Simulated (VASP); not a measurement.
# Cu in VASP: single point with PBEsol

Aim: the single point of Cu with PBEsol.

Everything below comes from runs of VASP 6.6.1. Logs are shortened: lines on timing, memory, paths and dates and some standing lists are left out, and cuts for length are marked.

## 1. The cell of the first run

The cell holds a slab with vacuum, 15 atoms: a = 5.112 Å, b = 5.112 Å, c = 24.261 Å, α = 90.00°, β = 90.00°, γ = 120.00°.

## 2. Single point, PBEsol (atoms taken out, then relaxed in part)

Input file INCAR:

```
SYSTEM = Cu
PREC     = Accurate       ! precision mode
ENCUT    = 520            ! plane-wave cutoff, eV
EDIFF    = 1E-7           ! SCF threshold, eV
ISMEAR   = 0              ! smearing method
SIGMA    = 0.1            ! smearing width, eV
LREAL    = Auto         
LASPH    = .True.         ! aspherical terms in the spheres
NELM     = 80             ! most SCF steps
ALGO     = Normal         ! electronic algorithm
ISIF     = 2              ! what is computed and relaxed
LWAVE    = .False.        ! write WAVECAR
LCHARG   = .True.         ! write CHGCAR
LDIPOL   = .True.       
IDIPOL   = 3            
DIPOL    = 0.5 0.5 0.489
GGA      = PS             ! functional
LELF     = .True.         ! ELF
LVHAR    = .True.       
LVACPOTAV= .True.       
NBANDS   = 96             ! bands
```

Input file KPOINTS:

```
regular mesh
0
Gamma
  6 6 1
  0 0 0
```

Input file POSCAR:

```
Cu
1.0
    5.1123820297      0.0000000058      0.0000000000
   -2.5561910199      4.4274527087      0.0000000000
    0.0000000000      0.0000000000     24.2613635166
Cu
15
Direct
    0.3333333333      0.1666666667      0.3709601892
    0.3333333333      0.6666666667      0.3709601892
    0.8333333333      0.1666666667      0.3709601892
    0.8333333333      0.6666666667      0.3709601892
    0.1666666667      0.3333333333      0.4569867297
    0.1666666667      0.8333333333      0.4569867297
    0.6666666667      0.3333333333      0.4569867297
    0.6666666667      0.8333333333      0.4569867297
    0.0045230835      0.0022615417      0.5402313541
    0.0000000000      0.5000000000      0.5397374451
    0.4977384583      0.0022615417      0.5402313541
    0.4977384583      0.4954769165      0.5402313541
    0.3336943247      0.6668471623      0.6200458986
    0.8331528377      0.1663056753      0.6200458986
    0.8331528377      0.6668471623      0.6200458986
```

Potentials or basis: VASP PAW PBE potentials, release 64 (Cu).

Started as:

```console
$ cat potpaw_PBE.64/Cu/POTCAR > POTCAR
$ mpirun -np 1 vasp_std > vasp.out
```

OUTCAR:

```text
SYSTEM = Cu
   PREC = Accurate
   ENCUT = 520
   EDIFF = 1E-7
   ISMEAR = 0
   LREAL = Auto
   LASPH = .True.
   NELM = 80
   ISIF = 2
   GGA = PS

 ion  position               nearest neighbor table
   1  0.333  0.167  0.371-   5 2.56   7 2.56   6 2.56   3 2.56   3 2.56   4 2.56   4 2.56   2 2.56
                             2 2.56
   2  0.333  0.667  0.371-   6 2.56   8 2.56   5 2.56   4 2.56   4 2.56   3 2.56   3 2.56   1 2.56
                             1 2.56
   3  0.833  0.167  0.371-   7 2.56   5 2.56   8 2.56   1 2.56   1 2.56   2 2.56   2 2.56   4 2.56
                             4 2.56
   4  0.833  0.667  0.371-   8 2.56   6 2.56   7 2.56   2 2.56   2 2.56   1 2.56   1 2.56   3 2.56
                             3 2.56
   5  0.167  0.333  0.457-  10 2.49  12 2.50   9 2.50   1 2.56   3 2.56   2 2.56   7 2.56   7 2.56
                             8 2.56   8 2.56   6 2.56   6 2.56
   6  0.167  0.833  0.457-  10 2.49  11 2.50   9 2.50   2 2.56   4 2.56   1 2.56   8 2.56   8 2.56
                             7 2.56   7 2.56   5 2.56   5 2.56
   7  0.667  0.333  0.457-  10 2.49  12 2.50  11 2.50   3 2.56   1 2.56   4 2.56   5 2.56   5 2.56
                             6 2.56   6 2.56   8 2.56   8 2.56
   8  0.667  0.833  0.457-   9 2.51  11 2.51  12 2.51   4 2.56   2 2.56   3 2.56   6 2.56   6 2.56
                             5 2.56   5 2.56   7 2.56   7 2.56
   9  0.005  0.002  0.540-  14 2.44  15 2.44   6 2.50   5 2.50   8 2.51  11 2.52  12 2.52  10 2.56
                            10 2.56  11 2.59  12 2.59
  10  0.000  0.500  0.540-  15 2.45  13 2.45  14 2.45   7 2.49   6 2.49   5 2.49  12 2.56   9 2.56
                            11 2.56  11 2.56  12 2.56   9 2.56
  11  0.498  0.002  0.540-  14 2.44  13 2.44   6 2.50   7 2.50   8 2.51   9 2.52  12 2.52  10 2.56
                            10 2.56   9 2.59  12 2.59
  12  0.498  0.495  0.540-  15 2.44  13 2.44   5 2.50   7 2.50   8 2.51   9 2.52  11 2.52  10 2.56
                            10 2.56   9 2.59  11 2.59
  13  0.334  0.667  0.620-  12 2.44  11 2.44  10 2.45  15 2.55  14 2.55  15 2.56  14 2.56
  14  0.833  0.166  0.620-  11 2.44   9 2.44  10 2.45  13 2.55  15 2.55  13 2.56  15 2.56
  15  0.833  0.667  0.620-  12 2.44   9 2.44  10 2.45  13 2.55  14 2.55  13 2.56  14 2.56

  LATTYP: Found a hexagonal cell.
 ALAT       =     5.1123820297
 C/A-ratio  =     4.7456084807

  Lattice vectors:

 A1 = (   5.1123820297,   0.0000000058,   0.0000000000)
 A2 = (  -2.5561910199,   4.4274527087,   0.0000000000)
 A3 = (   0.0000000000,   0.0000000000,  24.2613635166)

Analysis of symmetry for initial positions (statically):
=====================================================================
 Subroutine PRICEL returns:
 Original cell was already a primitive cell.

 Routine SETGRP: Setting up the symmetry group for a
 hexagonal supercell.
[... 155 lines left out ...]
   LHFCALC =     F    Hartree Fock is set to
   AEXX    =    0.0000 exact exchange contribution
   IVDW    =     0    specifies the selected vdW correction
   LEPSILON=     F    determine dielectric tensor
   LRPA    =     F    only Hartree local field effects (RPA)
 non-spin polarized calculation
 Gauss-broadening in eV      SIGMA  =   0.10
  energy-cutoff  :      520.00
  volume of cell :      549.15
 maximum number of plane-waves:     14839
 NGX is ok and might be reduce to    40

 dipolmoment           0.000000      0.000000      0.031258 electrons x Angstroem

 number of electron     165.0000009 magnetization

 dipolmoment           0.000000      0.000000     -0.045316 electrons x Angstroem

 Free energy of the ion-electron system (eV)
  ---------------------------------------------------
  ext. energy  EPLUGINS =         0.00000000
  ---------------------------------------------------
  free energy    TOTEN  =       -59.12605772 eV

  energy without entropy =      -59.07296077  energy(sigma->0) =      -59.09950925

 E-fermi :  -0.8147     XC(G=0):  -4.9239

 val. band max:       -0.8268627716   @ k =   0.5000  -0.0000   0.0000
 cond. band min:      -0.7718431087   @ k =   0.1667   0.1667   0.0000
 fundamental gap:      0.0550196630
 Fermi energy:        -0.8146950097

 k-point     1 :       0.0000    0.0000    0.0000
  band No.  band energies     occupation
      1      -9.6731      2.00000
      2      -8.1052      2.00000
      3      -6.3886      2.00000
      4      -5.6907      2.00000
      5      -5.6462      2.00000
      6      -5.6462      2.00000
[... 668 lines left out ...]
     93       3.7636      0.00000
     94       3.8055      0.00000
 [bands above 94 left out]

------------------------ aborting loop because EDIFF is reached ----------------------------------------

  FORCE on cell =-STRESS in cart. coord.  units (eV):
  Direction    XX          YY          ZZ          XY          YZ          ZX
  --------------------------------------------------------------------------------------
  -------------------------------------------------------------------------------------
  Total       -9.0688826     -9.0688826     -2.0590870      0.0000000      0.0000000      0.0000000
  in kB      -26.4589086    -26.4589086     -6.0074872      0.0000000      0.0000000      0.0000000
  external PRESSURE =     -19.6417681 kB  Pullay stress =       0.0000000 kB

 VOLUME and BASIS-vectors are now :
 -----------------------------------------------------------------------------
  energy-cutoff  :      520.00
  volume of cell :      549.15
      direct lattice vectors                 reciprocal lattice vectors
     5.112382030  0.000000006  0.000000000     0.195603535  0.112931754  0.000000000
    -2.556191020  4.427452709  0.000000000    -0.000000000  0.225863508  0.000000000
     0.000000000  0.000000000 24.261363517     0.000000000  0.000000000  0.041217799

 POSITION                                       TOTAL-FORCE (eV/Angst)
 -----------------------------------------------------------------------------------
      1.27810      0.73791      9.00000         0.000000     -0.000000      0.286046
     -0.00000      2.95164      9.00000         0.010373      0.005989      0.276431
      3.83429      0.73791      9.00000         0.000000     -0.011978      0.276431
      2.55619      2.95164      9.00000        -0.010373      0.005989      0.276431
     -0.00000      1.47582     11.08712         0.023278     -0.013440     -0.298580
     -1.27810      3.68954     11.08712        -0.000000      0.026879     -0.298580
      2.55619      1.47582     11.08712        -0.023278     -0.013440     -0.298580
      1.27810      3.68954     11.08712         0.000000     -0.000000     -0.324927
      0.01734      0.01001     13.10675         0.003285      0.001896      0.005752
     -1.27810      2.21373     13.09477         0.000000     -0.000000     -0.005647
      2.53885      0.01001     13.10675        -0.003285      0.001896      0.005752
      1.27810      2.19370     13.10675         0.000000     -0.003793      0.005752
      0.00138      2.95243     15.04316        -0.001736     -0.001002      0.031239
      3.83429      0.73631     15.04316        -0.000000      0.002005      0.031239
      2.55481      2.95243     15.04316         0.001736     -0.001002      0.031239
 -----------------------------------------------------------------------------------
    total drift:                               -0.000011      0.000005      0.000413

  FREE ENERGIE OF THE ION-ELECTRON SYSTEM (eV)
  ---------------------------------------------------
  free  energy   TOTEN  =       -59.1260577193 eV

  energy  without entropy=      -59.0729607716  energy(sigma->0) =      -59.09950925

 vacuum level on the upper side and lower side of the slab         3.743         4.106
```

stdout:

```text
POSCAR found type information on POSCAR Cu
 POSCAR found :  1 types and      15 ions
 scaLAPACK will be used
 -----------------------------------------------------------------------------
|                                                                             |
[... 23 lines left out ...]
|     field-free region was found. Please increase the size of  your cell     |
|     in the dimension of the dipole correction to obtain accurate            |
|     workfunction values.                                                    |
|                                                                             |
 -----------------------------------------------------------------------------
```

It took 18 min on 1 thread of Intel Xeon Platinum 8259CL at 2.50GHz (Skylake/Cascade Lake), shared host; peak memory 0.7 GiB.

Results:

```
Free energy            : -59.1261 eV
Largest force          : 0.325 eV/Å
Band gap on the k mesh : zero (an odd number of electrons rules out a gap without spin polarisation)
```

Forces on the atoms (eV/Å):
```
Cu   0.000  0.000  0.286
Cu   0.010  0.006  0.276
Cu   0.000 -0.012  0.276
Cu  -0.010  0.006  0.276
Cu   0.023 -0.013 -0.299
Cu   0.000  0.027 -0.299
Cu  -0.023 -0.013 -0.299
Cu   0.000  0.000 -0.325
Cu   0.003  0.002  0.006
Cu   0.000  0.000 -0.006
Cu  -0.003  0.002  0.006
Cu   0.000 -0.004  0.006
Cu  -0.002 -0.001  0.031
Cu   0.000  0.002  0.031
Cu   0.002 -0.001  0.031
```

Levels at points of the mesh, in eV from the Fermi level:
```
           k point  band 80  band 81  band 82  band 83  band 84  band 85  band 86  band 87
(0.00, 0.00, 0.00)    -0.18    -0.02    -0.02     0.40     0.88     1.00     1.00     1.45
(0.50, 0.00, 0.00)    -0.83    -0.81    -0.02    -0.01     0.71     0.85     1.05     1.43
```

Caveat: the cell differs from its parent crystal (atoms taken out, then relaxed in part); the PAW data sets were made with another functional, which shifts forces and pressure a little.

The gap in the log of VASP goes by the Fermi energy; the results here count the filled bands.